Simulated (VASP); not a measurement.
# Si2PbO3 (P-3m1) in VASP: notebook, part 2 of 2

VASP 6.6.1.

## 3. Single point, PBE

The input, INCAR:

```
  PREC = Accurate
  ENCUT = 520
  EDIFF = 1E-7
  ISMEAR = 0
  SIGMA = 0.1
  LREAL = F
  LASPH = T
  NELM = 100
  ALGO = Normal
  ISIF = 2
  LWAVE = F
  LCHARG = T
  GGA = PE
  LELF = T
  LVHAR = T
  NBANDS = 29
```

The input, KPOINTS:

```
Automatic mesh
0
Gamma
  12 12 4
```

The input, POSCAR:

```
Si2PbO3
1.0
    3.0810031982      0.0000000000      0.0000000000
   -1.5405015991      2.6682270387      0.0000000000
    0.0000000000      0.0000000000     13.3127389239
Si Pb O
2 1 3
Direct
    0.6666666667      0.3333333333      0.1006547516
    0.3333333333      0.6666666667      0.8993452484
    0.0000000000      0.0000000000      0.5000000000
    0.0000000000      0.0000000000      0.0000000000
    0.3333333333      0.6666666667      0.1538783063
    0.6666666667      0.3333333333      0.8461216937
```

Potentials or basis: VASP PAW PBE potentials, release 64 (Si, Pb_d, O).

The run is started by

```console
$ cat potpaw_PBE.64/Si/POTCAR potpaw_PBE.64/Pb_d/POTCAR potpaw_PBE.64/O/POTCAR > POTCAR
$ mpirun -np 1 vasp_std > vasp.out
```

OUTCAR:

```text
PREC = Accurate
   ENCUT = 520
   EDIFF = 1E-7
   ISMEAR = 0
   LREAL = F
   LASPH = T
   NELM = 100
   ISIF = 2
   GGA = PE

 ion  position               nearest neighbor table
   1  0.667  0.333  0.101-   5 1.91   5 1.91   5 1.91   4 2.23   4 2.23   4 2.23
   2  0.333  0.667  0.899-   6 1.91   6 1.91   6 1.91   4 2.23   4 2.23   4 2.23
   3  0.000  0.000  0.500-
   4  0.000  0.000  0.000-   1 2.23   2 2.23   2 2.23   1 2.23   1 2.23   2 2.23
   5  0.333  0.667  0.154-   1 1.91   1 1.91   1 1.91
   6  0.667  0.333  0.846-   2 1.91   2 1.91   2 1.91

  LATTYP: Found a hexagonal cell.
 ALAT       =     3.0810031982
 C/A-ratio  =     4.3209104527

  Lattice vectors:

 A1 = (   3.0810031982,   0.0000000000,   0.0000000000)
 A2 = (  -1.5405015991,   2.6682270387,   0.0000000000)
 A3 = (   0.0000000000,   0.0000000000,  13.3127389239)

Analysis of symmetry for initial positions (statically):
=====================================================================
 Subroutine PRICEL returns:
 Original cell was already a primitive cell.

 Routine SETGRP: Setting up the symmetry group for a
 hexagonal supercell.

 Subroutine GETGRP returns: Found 12 space group operations
 (whereof 12 operations were pure point group operations)
 out of a pool of 24 trial point group operations.

The static configuration has the point symmetry D_3d.

Analysis of symmetry for dynamics (positions and initial velocities):
=====================================================================
 Subroutine PRICEL returns:
 Original cell was already a primitive cell.

 Routine SETGRP: Setting up the symmetry group for a
 hexagonal supercell.

 Subroutine GETGRP returns: Found 12 space group operations
 (whereof 12 operations were pure point group operations)
 out of a pool of 24 trial point group operations.

The dynamic configuration has the point symmetry D_3d.

 Subroutine INISYM returns: Found 12 space group operations
[... 126 lines left out ...]
  volume/ion in A,a.u.               =      18.24       123.09
  Fermi-wavevector in a.u.,A,eV,Ry     =   1.170489  2.211904 18.640591  1.370045
  Thomas-Fermi vector in A             =   2.306947
   LORBIT       =      0    0 simple, 1 ext, 2 COOP (PROOUT), +10 PAW based schemes
   GGA     = PE    functional components
   LHFCALC =     F    Hartree Fock is set to
   AEXX    =    0.0000 exact exchange contribution
   IVDW    =     0    specifies the selected vdW correction
   LEPSILON=     F    determine dielectric tensor
   LRPA    =     F    only Hartree local field effects (RPA)
 non-spin polarized calculation
 Gauss-broadening in eV      SIGMA  =   0.10
  energy-cutoff  :      520.00
  volume of cell :      109.44
 maximum number of plane-waves:      2972
 NGX is ok and might be reduce to    24

 number of electron      39.9999993 magnetization

 Free energy of the ion-electron system (eV)
  ---------------------------------------------------
  ext. energy  EPLUGINS =         0.00000000
  ---------------------------------------------------
  free energy    TOTEN  =       -34.63806293 eV

  energy without entropy =      -34.62047125  energy(sigma->0) =      -34.62926709

 E-fermi :   5.2379     XC(G=0):  -8.8491

 val. band max:        5.2340556710   @ k =   0.1667   0.0833   0.5000
 cond. band min:       5.2404648639   @ k =  -0.0833   0.2500   0.2500
 fundamental gap:      0.0064091929
 Fermi energy:         5.2378813279

 k-point     1 :       0.0000    0.0000    0.0000
  band No.  band energies     occupation
      1     -17.5785      2.00000
      2     -16.8748      2.00000
      3     -15.2638      2.00000
      4     -12.3460      2.00000
      5     -12.1808      2.00000
      6     -12.1808      2.00000
[... 757 lines left out ...]
     28      11.1414      0.00000
     29      11.5373      0.00000

 [... further k-points ...]

------------------------ aborting loop because EDIFF is reached ----------------------------------------

  FORCE on cell =-STRESS in cart. coord.  units (eV):
  Direction    XX          YY          ZZ          XY          YZ          ZX
  --------------------------------------------------------------------------------------
  -------------------------------------------------------------------------------------
  Total        0.0724856      0.0724856     -0.0063957      0.0000000     -0.0000000      0.0000000
  in kB        1.0611584      1.0611584     -0.0936307      0.0000000     -0.0000000      0.0000000
  external PRESSURE =       0.6762287 kB  Pullay stress =       0.0000000 kB

 VOLUME and BASIS-vectors are now :
 -----------------------------------------------------------------------------
  energy-cutoff  :      520.00
  volume of cell :      109.44
      direct lattice vectors                 reciprocal lattice vectors
     3.081003198  0.000000000  0.000000000     0.324569608  0.187390351  0.000000000
    -1.540501599  2.668227039  0.000000000     0.000000000  0.374780701  0.000000000
     0.000000000  0.000000000 13.312738924     0.000000000  0.000000000  0.075116023

 POSITION                                       TOTAL-FORCE (eV/Angst)
 -----------------------------------------------------------------------------------
      1.54050      0.88941      1.33999         0.000000     -0.000000     -0.000851
     -0.00000      1.77882     11.97275        -0.000000      0.000000      0.000851
      0.00000      0.00000      6.65637        -0.000000      0.000000      0.000000
      0.00000      0.00000      0.00000        -0.000000      0.000000      0.000000
     -0.00000      1.77882      2.04854         0.000000     -0.000000      0.010610
      1.54050      0.88941     11.26420        -0.000000      0.000000     -0.010610
 -----------------------------------------------------------------------------------
    total drift:                               -0.000000      0.000000      0.000000

  FREE ENERGIE OF THE ION-ELECTRON SYSTEM (eV)
  ---------------------------------------------------
  free  energy   TOTEN  =       -34.6380629255 eV

  energy  without entropy=      -34.6204712504  energy(sigma->0) =      -34.62926709
```

stdout:

```text
POSCAR found type information on POSCAR SiPbO
 POSCAR found :  3 types and       6 ions
 scaLAPACK will be used
 LDA part: xc-table for (Slater+PW92), standard interpolation
 POSCAR, INCAR and KPOINTS ok, starting setup
 FFT: planning ... GRIDC
 FFT: planning ... GRID_SOFT
 FFT: planning ... GRID
 WAVECAR not read
 entering main loop
```

It took 92 s on 1 thread of Intel Xeon 6975P-C (Granite Rapids), shared host; peak memory 0.35 GiB.

What came out:

- Free energy: -34.6381 eV
- Pressure: 0.1 GPa
- Largest force: 0.011 eV/Å
- Band gap on the k mesh: zero (bands 20 and 21 overlap by 1.04 eV)

Forces in eV/Å, atoms in the order of the input:
```
Si   0.000  0.000 -0.001
Si   0.000  0.000  0.001
Pb   0.000  0.000  0.000
O    0.000  0.000  0.000
O    0.000  0.000  0.011
O    0.000  0.000 -0.011
```

Stress tensor (GPa, compression positive):
```
 0.11  0.00  0.00
 0.00  0.11  0.00
 0.00  0.00 -0.01
```

Levels at points of the mesh, in eV from the Fermi level:
| k point | band 17 | band 18 | band 19 | band 20 | band 21 | band 22 | band 23 | band 24 |
| --- | --- | --- | --- | --- | --- | --- | --- | --- |
| (0.00, 0.00, 0.00) | -5.16 | -4.70 | -2.67 | -2.61 | -0.68 | 0.62 | 3.33 | 4.63 |
| (0.50, 0.00, 0.00) | -5.36 | -4.70 | -4.04 | -1.45 | 1.35 | 1.65 | 1.78 | 4.12 |
| (0.00, 0.00, 0.50) | -5.16 | -4.68 | -2.90 | -2.36 | -0.72 | 0.62 | 3.29 | 4.63 |
| (0.50, 0.00, 0.50) | -5.36 | -4.70 | -4.04 | -1.46 | 1.36 | 1.66 | 1.77 | 4.07 |

Caveat: spin-orbit coupling is left out, which moves the levels of the heavy elements.
